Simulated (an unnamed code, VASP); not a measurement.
# BN: VASP beside the unnamed code

```xyz
12
Lattice="1.8123 -1.8123 0.0000 1.8123 0.0000 -1.8123 7.8536 6.9473 6.9473" Properties=species:S:1:pos:R:3 pbc="T T T"
B     4.6817    1.0570    2.8693
B     2.8693    1.0570    1.0570
B     6.4940    2.8693    2.8693
B    10.1187    4.6817    4.6817
B     6.4940    4.6817    4.6817
B     2.8693   -0.7554   -0.7554
N     5.5878    1.9631    1.9631
N     1.9631    1.9631    1.9631
N     5.5878    3.7755    3.7755
N     9.2125    5.5878    5.5878
N     5.5878    5.5878    5.5878
N     1.9631    0.1508    0.1508
```

Alike in both runs: task single point; functional PBE; k mesh 10 × 10 × 2; occupations gaussian, width 0.05 eV; no spin polarisation.

|  | VASP | unnamed code |
| --- | --- | --- |
| version | VASP 6.6.1 | unnamed code |
| potentials or method | VASP PAW PBE potentials, release 64 (B, N) | scalar-relativistic, plane waves, PAW |
| plane-wave cutoff (eV) | 520 | 420 |
| valence electrons in the cell | 48 | 48 |

VASP gave:

| Property | Result |
| --- | --- |
| gap on the k mesh at the Fermi level (eV) | 3.28 |
| least direct gap on the mesh (eV) | 4.63 |
| pressure (GPa) | 1.1 |
| traceless stress, the component that is largest in VASP (GPa) | -19.08 |
| rms of the force components (eV/Å) | 0.847 |

Problem. Estimate the unnamed code's values.

Solution. gap on the k mesh at the Fermi level (eV): 3.29; least direct gap on the mesh (eV): 4.64; pressure (GPa): 0.9; traceless stress, the component that is largest in VASP (GPa): -19.07; rms of the force components (eV/Å): 0.848.

Atom by atom the forces differ by 0.003 eV/Å (rms over components).

Cost of the runs:

- unnamed code: 4.2 s of wall time on 2 threads of an Intel Xeon Platinum 8488C (Sapphire Rapids), started by `dft run input.yaml --threads 2 --pin off --max-ram 5120MiB --backend cpu --events-out ev --progress --plain --runs-dir out`.

Each run was timed once on a host shared with other jobs, which can slow it. A run may also have computed things that aren't shown. The unnamed code was a development build. These times show the scale of the cost.
